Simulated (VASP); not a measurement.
TaS2, 3 atoms in the cell. The cell holds a slab with vacuum, 3 atoms: a = 3.477 Å, b = 3.477 Å, c = 32.180 Å, α = 90.00°, β = 90.00°, γ = 120.00°. 

```yaml
Program: VASP 6.6.1
Task: single point
Functional: PBE
Dispersion: D3(BJ)
Potentials_or_basis: VASP PAW PBE potentials, release 64 (S, Ta_pv)
Cutoff: 400 eV
k_mesh: 15 × 15 × 1
Occupations: gaussian, width 0.1 eV
Spin: no spin polarisation
Dipole_correction: yes
Further_INCAR_settings: ALGO = Normal; EDIFF = 1e-06; NBANDS = 18; NELMDL = -8
```

Potentials or basis: VASP PAW PBE potentials, release 64 (S, Ta_pv).

The run is started by

```bash
$ cat potpaw_PBE.64/S/POTCAR potpaw_PBE.64/Ta_pv/POTCAR > POTCAR
$ mpirun -np 1 vasp_std > vasp.out
```

Hardware: 1 thread of Intel Xeon 8481C, with other jobs on the host.

Problem. Estimate the wall time of this run.

Solution. Run time: 3 min on 1 thread of Intel Xeon 8481C, with other jobs on the host, peak memory 0.37 GiB. Counts: scf iterations 25, k points 27.
